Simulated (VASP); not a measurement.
A run of VASP 6.6.1:

The input INCAR:

```
SYSTEM = Si16C17
PREC     = Accurate       ! precision mode
ENCUT    = 520            ! plane-wave cutoff, eV
EDIFF    = 1E-6           ! SCF threshold, eV
ISMEAR   = 0              ! smearing method
SIGMA    = 0.02           ! smearing width, eV
LREAL    = Auto         
LASPH    = .True.         ! aspherical terms in the spheres
NELM     = 80             ! most SCF steps
ALGO     = Normal         ! electronic algorithm
ISIF     = 2              ! what is computed and relaxed
LWAVE    = .False.        ! write WAVECAR
LCHARG   = .False.        ! write CHGCAR
GGA      = PE             ! functional
NBANDS   = 88             ! bands
```

Contents of KPOINTS:

```
Automatic mesh
0
Gamma
  2 2 2
  0.5 0.5 0.5
```

Contents of POSCAR:

```
Si16C17
1.0
    4.3797259441      4.3797259441      4.3797259441
   -4.3797259441      4.3797259441     -4.3797259441
   -4.3797259441     -4.3797259441      4.3797259441
Si C
16 17
Direct
    0.2472717503     -0.0030321532      0.0017223680
    0.2437653665      0.7429236536      0.2427358500
    0.4943729420      0.7447110942     -0.0003827865
    0.2381359047      0.4805365739      0.4878075768
    0.5024072346      0.5007371530      0.2511886620
    0.7554140470      0.5161901746      0.0043146535
    0.2526446892      0.2493835263      0.7476518033
    0.4971340736      0.2500453257      0.4979882367
    0.7490435570      0.2534717958      0.2540075599
    0.0110833419      0.2519482986     -0.0034587781
    0.4259360115     -0.0763883413      0.6877149480
    0.7502669213      0.0040676061      0.5053703196
   -0.0024316590     -0.0009938978      0.2487242384
    0.7458392470      0.7548192609      0.7500946502
   -0.0125379991      0.7455090893      0.4952783639
   -0.0004088155      0.5006705963      0.7485204649
    0.4984450004      0.2487499250      0.2476031637
    0.4893864427     -0.0051158452      0.4844913876
    0.7462221476     -0.0002796979      0.2461116320
    0.4794675573      0.7161798569      0.7380817981
    0.7457668680      0.7515375487      0.4998748844
    0.0009251720      0.7549873079      0.2535054737
    0.5012089861      0.4978345741      0.0004308489
    0.7488800765      0.5013790881      0.7483976262
   -0.0028491509      0.4994450630      0.4983453366
    0.2582654747      0.5004971836      0.2518866509
    0.7969535182      0.2999549553      0.0387107555
    0.0083670760      0.2560833747      0.7472352247
    0.2456189071      0.2404420992      0.4947711404
    0.0014738365     -0.0002327771      0.0029934521
    0.2345849976     -0.0072450880      0.7465977419
    0.2463872201      0.7471034813     -0.0022775398
    0.6977419453      0.1066864699     -0.1531504502
```

Potentials or basis: VASP PAW PBE potentials, release 64 (Si, C).

The run is started by

```sh
$ cat potpaw_PBE.64/Si/POTCAR potpaw_PBE.64/C/POTCAR > POTCAR
$ mpirun -np 1 vasp_std > vasp.out
```

Hardware: 1 thread of Intel(R) Xeon(R) Platinum 8488C (Sapphire Rapids), with other jobs on the host.

Q: Estimate the wall time of this run.

A: Wall time 3.2 min on 1 thread of Intel(R) Xeon(R) Platinum 8488C (Sapphire Rapids), with other jobs on the host, peak memory 0.42 GiB. Counts: scf iterations 16, k points 4.
